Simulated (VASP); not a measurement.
Write the native input for VASP 6.6.1 that does the following.

* Task: single point
* Functional: PBEsol
* Potentials or basis: VASP PAW PBE potentials, release 64 (Pt, Te)
* Cutoff: 400 eV
* k mesh: 10 × 10 × 1
* Occupations: fermi-dirac, width 0.02 eV
* Spin: no spin polarisation
* Dipole correction: no
* Further INCAR settings: ALGO = Normal; EDIFF = 1e-06; NBANDS = 18; NELMDL = -8

The structure of Te2Pt lies in POSCAR:

```
Te2Pt
1.0
    4.0100000000      0.0000000000      0.0000000000
   -2.0050000000      3.4727618692      0.0000000000
    0.0000000000      0.0000000000     17.6005000000
Pt Te
1 2
Direct
    0.0000000000      0.0000000000      0.4994318343
    0.6666666700      0.3333333300      0.4261242600
    0.3333333300      0.6666666700      0.5738757400
```

The input as run:

INCAR

```
SYSTEM = Te2Pt
ALGO = Normal
EDIFF = 1E-6
ENCUT = 400
GGA = PS
GGA_COMPAT = .False.
ISIF = 2
ISMEAR = -1
LASPH = .True.
LCHARG = .False.
LREAL = .False.
LWAVE = .False.
NBANDS = 18
NELM = 120
NELMDL = -8
PREC = Accurate
SIGMA = 0.02
```

KPOINTS

```
k-points
0
Gamma
  10 10 1
  0 0 0
```

Potentials or basis: VASP PAW PBE potentials, release 64 (Pt, Te).

Launch:

```console
$ cat potpaw_PBE.64/Pt/POTCAR potpaw_PBE.64/Te/POTCAR > POTCAR
$ mpirun -np 1 vasp_std > vasp.out
```

Results of the run:

```json
{"Largest force": "0.717 eV/Å", "Band gap on the k mesh": "0.83 eV"}
```

Caveat: there is no dipole correction, which matters where the two faces differ; the PAW data sets were made with another functional, which shifts forces and pressure a little; spin-orbit coupling is left out, which moves the levels of the heavy elements.

Wall time 65 s on 1 thread of Intel Xeon 8481C (shared host), peak memory 0.29 GiB.
